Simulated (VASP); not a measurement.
# K (Fm-3m) in VASP: single point with r2SCAN

Aim: the single point of K with r2SCAN.

Everything below comes from runs of VASP 6.6.1. Logs are shortened: lines on timing, memory, paths and dates and some standing lists are left out, and cuts for length are marked.

## Step 1: The cell of the first run

The structure is cubic, space group Fm-3m (No. 225). The conventional cell has a = 6.732 Å, b = 6.732 Å, c = 6.732 Å, α = 90.00°, β = 90.00°, γ = 90.00°.

This isn't the form of K at room conditions, which is bcc.

## Step 2: Single point, r2SCAN

File POSCAR:

```
K
1.0
    0.0000000000      3.3658369199      3.3658369199
    3.3658369199      0.0000000000      3.3658369199
    3.3658369199      3.3658369199      0.0000000000
K
1
Direct
    0.0000000000      0.0000000000      0.0000000000
```

File INCAR.step1:

```
SYSTEM = K
PREC = Accurate
ENCUT = 520
ISMEAR = 0
SIGMA = 0.1
LREAL = .False.
LASPH = .True.
NELM = 80
NBANDS = 10
GGA = PE
ALGO = Normal
EDIFF = 1E-4
LWAVE = .True.
LCHARG = .False.
```

File INCAR.step2:

```
SYSTEM = K
PREC = Accurate
ENCUT = 520
EDIFF = 1E-6
ISMEAR = 0
SIGMA = 0.1
LREAL = .False.
LASPH = .True.
NELM = 80
ALGO = Normal
ISIF = 2
LWAVE = .False.
LCHARG = .False.
METAGGA = R2SCAN
LMIXTAU = .True.
NBANDS = 10
ISTART = 1
```

File KPOINTS:

```
Automatic mesh
0
Gamma
  12 12 12
  0 0 0
```

Potentials or basis: VASP PAW PBE potentials, release 64 (K_sv).

Command:

```bash
cat potpaw_PBE.64/K_sv/POTCAR > POTCAR
cp INCAR.step1 INCAR
mpirun -np 1 vasp_std > vasp.out
cp INCAR.step2 INCAR
mpirun -np 1 vasp_std > vasp.out
```

OUTCAR:

```text
SYSTEM = K
   PREC = Accurate
   ENCUT = 520
   EDIFF = 1E-6
   ISMEAR = 0
   LREAL = .False.
   LASPH = .True.
   NELM = 80
   ISIF = 2
   METAGGA = R2SCAN
   ISTART = 1

 ion  position               nearest neighbor table
   1  0.000  0.000  0.000-

  LATTYP: Found a face centered cubic cell.
 ALAT       =     6.7316738398

  Lattice vectors:

 A1 = (   0.0000000000,   3.3658369199,   3.3658369199)
 A2 = (   3.3658369199,   0.0000000000,   3.3658369199)
 A3 = (   3.3658369199,   3.3658369199,   0.0000000000)

Analysis of symmetry for initial positions (statically):
=====================================================================
 Subroutine PRICEL returns:
 Original cell was already a primitive cell.

 Routine SETGRP: Setting up the symmetry group for a
 face centered cubic supercell.

 Subroutine GETGRP returns: Found 48 space group operations
 (whereof 48 operations were pure point group operations)
 out of a pool of 48 trial point group operations.

The static configuration has the point symmetry O_h .

Analysis of symmetry for dynamics (positions and initial velocities):
=====================================================================
 Subroutine PRICEL returns:
 Original cell was already a primitive cell.

 Routine SETGRP: Setting up the symmetry group for a
 face centered cubic supercell.

 Subroutine GETGRP returns: Found 48 space group operations
 (whereof 48 operations were pure point group operations)
 out of a pool of 48 trial point group operations.

The dynamic configuration has the point symmetry O_h .

 Subroutine INISYM returns: Found 48 space group operations
 (whereof 48 operations are pure point group operations),
 and found     1 'primitive' translations

----------------------------------------------------------------------------------------

                                     Primitive cell

  volume of cell :      76.2622

  direct lattice vectors                    reciprocal lattice vectors
     0.000000000  3.365836920  3.365836920    -0.148551463  0.148551463  0.148551463
     3.365836920  0.000000000  3.365836920     0.148551463 -0.148551463  0.148551463
     3.365836920  3.365836920  0.000000000     0.148551463  0.148551463 -0.148551463

  length of vectors
     4.760012221  4.760012221  4.760012221     0.257298682  0.257298682  0.257298682

  position of ions in fractional coordinates (direct lattice)
     0.000000000  0.000000000  0.000000000

  ion indices of the primitive-cell ions
   primitive index   ion index
                 1           1

----------------------------------------------------------------------------------------

 KPOINTS: Automatic mesh

Automatic generation of k-mesh.
 Grid dimensions read from file:
 generate k-points for:   12   12   12

 Generating k-lattice:

  Cartesian coordinates                     Fractional coordinates (reciprocal lattice)
    -0.012379289  0.012379289  0.012379289     0.083333333  0.000000000  0.000000000
     0.012379289 -0.012379289  0.012379289     0.000000000  0.083333333  0.000000000
     0.012379289  0.012379289 -0.012379289     0.000000000  0.000000000  0.083333333

  Length of vectors
     0.021441557  0.021441557  0.021441557

  Shift w.r.t. Gamma in fractional coordinates (k-lattice)
     0.000000000  0.000000000  0.000000000

 Subroutine IBZKPT returns following result:
 ===========================================

 Found     72 irreducible k-points:

 Following reciprocal coordinates:
            Coordinates               Weight
  0.000000  0.000000  0.000000      1.000000
  0.083333  0.000000  0.000000      8.000000
  0.166667  0.000000  0.000000      8.000000
  0.250000  0.000000  0.000000      8.000000
  0.333333  0.000000  0.000000      8.000000
  0.416667  0.000000  0.000000      8.000000
[... 16 lines left out ...]
  0.500000  0.166667  0.000000     24.000000
 -0.416667  0.166667  0.000000     24.000000
 [... further k-points ...]
   k-points           NKPTS =     72   k-points in BZ     NKDIM =     72   number of bands    NBANDS=     10
   number of dos      NEDOS =    301   number of ions     NIONS =      1
   total plane-waves  NPLWV =  46656
   dimension x,y,z NGX =    36 NGY =   36 NGZ =   36
   dimension x,y,z NGXF=    72 NGYF=   72 NGZF=   72
   ions per type =               1
   NGX,Y,Z   is equivalent  to a cutoff of  12.57, 12.57, 12.57 a.u.
   NGXF,Y,Z  is equivalent  to a cutoff of  25.15, 25.15, 25.15 a.u.
 SYSTEM =  K
   PREC   = accura    normal or accurate (medium, high low for compatibility)
   ISTART =      1    job   : 0-new  1-cont  2-samecut
   ICHARG =      0    charge: 1-file 2-atom 10-const
   ISPIN  =      1    spin polarized calculation?
   LNONCOLLINEAR =      F non collinear calculations
   LSORBIT =      F    spin-orbit coupling
   LASPH  =      T    aspherical Exc in radial PAW
   ENCUT  =  520.0 eV  38.22 Ry    6.18 a.u.   8.85  8.85  8.85*2*pi/ulx,y,z
   NELM   =     80;   NELMIN=  2; NELMDL=  0     # of ELM steps
   EDIFF  = 0.1E-05   stopping-criterion for ELM
   LREAL  =      F    real-space projection
   EDIFFG = 0.1E-04   stopping-criterion for IOM
   NSW    =      0    number of steps for IOM
   IBRION =     -1    ionic relax: 0-MD 1-quasi-New 2-CG
   NFREE  =      0    steps in history (QN), initial steepest desc. (CG)
   ISIF   =      2    stress and relaxation
   ISYM   =      2    0-nonsym 1-usesym 2-fastsym
   POTIM  = 0.5000    time-step for ionic-motion
   TEBEG  =    0.0;   TEEND  =   0.0 temperature during run
   PSTRESS=    0.0 pullay stress
   NELECT =       9.0000    total number of electrons
   NUPDOWN=      -1.0000    fix difference up-down
   EMIN   =  10.00;   EMAX   =-10.00  energy-range for DOS
   EFERMI =   0.00;   METHOD = LEGACY
   ISMEAR =     0;   SIGMA  =   0.10  broadening in eV -4-tet -1-fermi 0-gaus
   EFERMI_NEDOS =   21; number of points for ismear=-14 and -15
   IALGO  =     38    algorithm
   IMIX   =      4    mixing-type and parameters
     AMIX     =   0.40;   BMIX     =  1.00
     AMIX_MAG =   1.60;   BMIX_MAG =  1.00
  volume/ion in A,a.u.               =      76.26       514.64
  Fermi-wavevector in a.u.,A,eV,Ry     =   0.803007  1.517463  8.773309  0.644820
  Thomas-Fermi vector in A             =   1.910792
   LORBIT       =      0    0 simple, 1 ext, 2 COOP (PROOUT), +10 PAW based schemes
   METAGGA = R2SCAN    functional components
   LHFCALC =     F    Hartree Fock is set to
   AEXX    =    0.0000 exact exchange contribution
   IVDW    =     0    specifies the selected vdW correction
   LEPSILON=     F    determine dielectric tensor
   LRPA    =     F    only Hartree local field effects (RPA)
 non-spin polarized calculation
 Gauss-broadening in eV      SIGMA  =   0.10
  energy-cutoff  :      520.00
  volume of cell :       76.26
 maximum number of plane-waves:      2085
   NGX = 17   NGY = 17   NGZ = 17

 number of electron       9.0000000 magnetization

 Free energy of the ion-electron system (eV)
  ---------------------------------------------------
  ext. energy  EPLUGINS =         0.00000000
  ---------------------------------------------------
  free energy    TOTEN  =        -6.01389054 eV

  energy without entropy =       -6.01032066  energy(sigma->0) =       -6.01210560

 E-fermi :  -0.1647     XC(G=0):  -5.8194

 val. band max:       -0.2270762088   @ k =   0.5000   0.2500   0.0833
 cond. band min:      -0.1337646520   @ k =  -0.4167   0.0833   0.0000
 fundamental gap:      0.0933115568
 Fermi energy:        -0.1647034464

 k-point     1 :       0.0000    0.0000    0.0000
  band No.  band energies     occupation
      1     -33.8175      2.00000
      2     -16.4916      2.00000
      3     -16.4916      2.00000
      4     -16.4916      2.00000
      5      -2.3994      2.00000
      6       4.4768      0.00000
      7       4.4768      0.00000
      8       4.4768      0.00000
      9       5.8012      0.00000
     10       5.8012      0.00000

 k-point     2 :       0.0833    0.0000    0.0000
  band No.  band energies     occupation
      1     -33.8173      2.00000
      2     -16.4957      2.00000
      3     -16.4921      2.00000
      4     -16.4921      2.00000
      5      -2.3147      2.00000
      6       4.2099      0.00000
      7       4.5088      0.00000
      8       4.5089      0.00000
      9       5.7175      0.00000
     10       5.7176      0.00000

 k-point     3 :       0.1667    0.0000    0.0000
  band No.  band energies     occupation
      1     -33.8167      2.00000
      2     -16.5068      2.00000
      3     -16.4936      2.00000
      4     -16.4936      2.00000
      5      -2.0639      2.00000
      6       3.5899      0.00000
      7       4.5619      0.00000
      8       4.5619      0.00000
      9       5.5892      0.00000
     10       5.5893      0.00000

 k-point     4 :       0.2500    0.0000    0.0000
  band No.  band energies     occupation
      1     -33.8158      2.00000
      2     -16.5220      2.00000
      3     -16.4957      2.00000
      4     -16.4957      2.00000
      5      -1.6567      2.00000
      6       2.8208      0.00000
      7       4.5240      0.00000
      8       4.5241      0.00000
      9       5.6481      0.00000
     10       5.6482      0.00000
[... 222 lines left out ...]
 k-point    22 :       0.4167    0.1667    0.0000
  band No.  band energies     occupation
      1     -33.8143      2.00000
      2     -16.5394      2.00000
      3     -16.5055      2.00000
      4     -16.5032      2.00000
      5      -0.6332      2.00000
      6       1.8663      0.00000
      7       3.5499      0.00000
      8       4.4391      0.00000
      9       5.3922      0.00000
     10       6.5283      0.00000

 k-point    23 :       0.5000    0.1667    0.0000
  band No.  band energies     occupation
      1     -33.8139      2.00000
      2     -16.5459      2.00000
      3     -16.5087      2.00000
      4     -16.5033      2.00000
      5       0.0506      0.00233
      6       1.0747      0.00000
      7       3.4007      0.00000
      8       4.3837      0.00000
      9       5.6209      0.00000
     10       6.6239      0.00000

 k-point    24 :      -0.4167    0.1667    0.0000
  band No.  band energies     occupation
      1     -33.8139      2.00000
      2     -16.5464      2.00000
      3     -16.5106      2.00000
      4     -16.5020      2.00000
      5       0.2920      0.00000
      6       0.8229      0.00000
      7       3.3142      0.00000
      8       4.3912      0.00000
      9       5.8596      0.00000
     10       6.2973      0.00000

 [... further k-points ...]

------------------------ aborting loop because EDIFF is reached ----------------------------------------

  FORCE on cell =-STRESS in cart. coord.  units (eV):
  Direction    XX          YY          ZZ          XY          YZ          ZX
  --------------------------------------------------------------------------------------
  -------------------------------------------------------------------------------------
  Total        0.0004692      0.0004692      0.0004692      0.0000000      0.0000000      0.0000000
  in kB        0.0098563      0.0098563      0.0098563      0.0000000      0.0000000      0.0000000
  external PRESSURE =       0.0098563 kB  Pullay stress =       0.0000000 kB

 VOLUME and BASIS-vectors are now :
 -----------------------------------------------------------------------------
  energy-cutoff  :      520.00
  volume of cell :       76.26
      direct lattice vectors                 reciprocal lattice vectors
     0.000000000  3.365836920  3.365836920    -0.148551463  0.148551463  0.148551463
     3.365836920  0.000000000  3.365836920     0.148551463 -0.148551463  0.148551463
     3.365836920  3.365836920  0.000000000     0.148551463  0.148551463 -0.148551463

 POSITION                                       TOTAL-FORCE (eV/Angst)
 -----------------------------------------------------------------------------------
      0.00000      0.00000      0.00000         0.000000      0.000000     -0.000000
 -----------------------------------------------------------------------------------
    total drift:                               -0.000000      0.000000      0.000000

  FREE ENERGIE OF THE ION-ELECTRON SYSTEM (eV)
  ---------------------------------------------------
  free  energy   TOTEN  =        -6.0138905430 eV

  energy  without entropy=       -6.0103206574  energy(sigma->0) =       -6.01210560
```

Run time: 4.1 min. Hardware: 1 thread of Intel Xeon 8259CL, shared host; peak memory 0.24 GiB.

What came out:

```yaml
Free_energy: -6.0139 eV
Pressure: 0.0 GPa
Band_gap_on_the_k_mesh: zero (an odd number of electrons rules out a gap without spin polarisation)
```

Caveat: the PAW data sets were made with another functional, which shifts forces and pressure a little.

The gap in the log of VASP goes by the Fermi energy; the results here count the filled bands.